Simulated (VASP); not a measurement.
Write the native input for VASP 6.6.1 that does the following.

```yaml
Task: relaxation of the atoms
Functional: PBE
Potentials_or_basis: VASP PAW PBE potentials, release 64 (Mg, H)
Cutoff: 520 eV
k_mesh: 3 × 2 × 3
Occupations: gaussian, width 0.05 eV
Spin: no spin polarisation
Dipole_correction: no
Further_INCAR_settings: ALGO = Normal; EDIFF = 1e-06; IBRION = 2; EDIFFG = -0.03; NSW = 80
```

The structure of Mg12H (a cell with a defect) lies in POSCAR:

```
Mg12H
1.0
    6.4200000000      0.0000000000      0.0000000000
   -4.8150000000      8.3398250000      0.0000000000
    0.0000000000      0.0000000000      5.2130400000
Mg H
12 1
Direct
    0.0000000000      0.0000000000      0.0000000000
    0.1666666600      0.2222222100      0.5000000000
   -0.0000000100      0.3333333200      0.0000000000
    0.1666666500      0.5555555300      0.5000000000
   -0.0000000200      0.6666666400      0.0000000000
    0.1666666400      0.8888888500      0.5000000000
    0.5000000000      0.0000000000      0.0000000000
    0.6666666600      0.2222222100      0.5000000000
    0.4999999900      0.3333333200      0.0000000000
    0.6666666500      0.5555555300      0.5000000000
    0.4999999800      0.6666666400      0.0000000000
    0.6666666400      0.8888888500      0.5000000000
    0.3350647700      0.1171775200      0.7344261000
```

The input as run:

INCAR

```
PREC     = Accurate       # precision mode
ENCUT    = 520            # plane-wave cutoff, eV
EDIFF    = 1E-6           # SCF threshold, eV
ISMEAR   = 0              # smearing method
SIGMA    = 0.05           # smearing width, eV
LREAL    = False          # projectors in reciprocal space
LASPH    = True           # aspherical terms in the spheres
NELM     = 100            # most SCF steps
ALGO     = Normal         # electronic algorithm
ISIF     = 2              # what is computed and relaxed
LWAVE    = False          # write WAVECAR
LCHARG   = False          # write CHGCAR
GGA      = PE             # functional
IBRION   = 2              # ionic algorithm
NSW      = 80             # ionic steps
EDIFFG   = -0.03          # ionic threshold
```

KPOINTS

```
regular mesh
0
Gamma
  3 2 3
```

Potentials or basis: VASP PAW PBE potentials, release 64 (Mg, H).

Command:

```sh
$ cat potpaw_PBE.64/Mg/POTCAR potpaw_PBE.64/H/POTCAR > POTCAR
$ mpirun -np 1 vasp_std > vasp.out
```

Results of the run:

- Energy gained by relaxing: 0.5 meV/atom
- Ionic steps: 7
- Pressure after relaxing: -0.6 GPa
- Largest force after relaxing: 0.025 eV/Å
- Band gap on the k mesh: zero (an odd number of electrons rules out a gap without spin polarisation)

Caveat: the k points lie up to 0.40 Å⁻¹ apart, too coarse for converged energies and pressures of a metal.

It took 4.7 min on 1 thread of Intel(R) Xeon(R) Processor (Emerald Rapids), with other jobs on the host, peak memory 0.4 GiB.
